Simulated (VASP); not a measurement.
A run of VASP 6.6.1 is set up as follows.

File POSCAR:

```
WSe2
1.0
    3.3144241918      0.0000000000      0.0000000000
   -1.6572120959      2.8703755490      0.0000000000
    0.0000000000      0.0000000000     29.8000906678
W Se
3 6
Direct
    0.6798179490      0.3596358979     -0.0022004801
    0.3464846156      0.6929692313      0.7677390466
    0.3464846156      0.6929692313      0.2278599932
    0.3333333333      0.6666666667      0.0557735253
    0.6666666667      0.3333333333      0.8257181835
    0.6666666667      0.3333333333      0.2857987555
    0.3333333333      0.6666666667      0.9442264747
    0.6666666667      0.3333333333      0.7142012445
    0.6666666667      0.3333333333      0.1742818165
```

INCAR.step1

```
SYSTEM = WSe2
ALGO = Normal ; EDIFF = 1E-4
ENCUT = 520 ; GGA = PE
ISMEAR = 0 ; LASPH = .True.
LCHARG = .False. ; LREAL = .False.
LWAVE = .True. ; NBANDS = 49
NELM = 100 ; PREC = Accurate
SIGMA = 0.05
```

The input INCAR.step2:

```
SYSTEM = WSe2
ALGO = Normal ; EDIFF = 1E-6
ENCUT = 520 ; ISIF = 2
ISMEAR = 0 ; ISTART = 1
LASPH = .True. ; LCHARG = .True.
LELF = .True. ; LMIXTAU = .True.
LREAL = .False. ; LVHAR = .True.
LWAVE = .False. ; METAGGA = R2SCAN
NBANDS = 49 ; NELM = 100
PREC = Accurate ; SIGMA = 0.05
```

KPOINTS

```
k-points
0
Gamma
  12 12 1
  0 0 0
```

Potentials or basis: VASP PAW PBE potentials, release 64 (W_sv, Se).

Launch:

```sh
$ cat potpaw_PBE.64/W_sv/POTCAR potpaw_PBE.64/Se/POTCAR > POTCAR
$ cp INCAR.step1 INCAR
$ mpirun -np 1 vasp_std > vasp.out
$ cp INCAR.step2 INCAR
$ mpirun -np 1 vasp_std > vasp.out
```

Q: Predict the band gap on the k mesh.

A: 1.38 eV (least direct gap 1.48 eV).

Q: Predict the largest force.

A: 2.451 eV/Å.

Forces in eV/Å, atoms in the order of the input:
```
W    0.000 -1.411  1.947
W    0.000 -1.474  1.958
W    0.000 -1.473  1.957
Se   0.000  0.610 -0.797
Se   0.000  0.623 -0.795
Se   0.000  0.626 -0.802
Se   0.000  0.801 -1.150
Se   0.000  0.851 -1.163
Se   0.000  0.847 -1.155
```

Caveat: the cell differs from its parent crystal (all W atoms moved -0.100 Å, as atom 1 towards its neighbour atom 4 (Se) at 2.535 Å); there is no dipole correction, which matters where the two faces differ; the PAW data sets were made with another functional, which shifts forces and pressure a little; spin-orbit coupling is left out, which moves the levels of the heavy elements.

Run time: the r2SCAN single point behind this (9 atoms in its input) took 71 min on one MPI rank of virtual AMD Turin. The host was shared with other jobs.
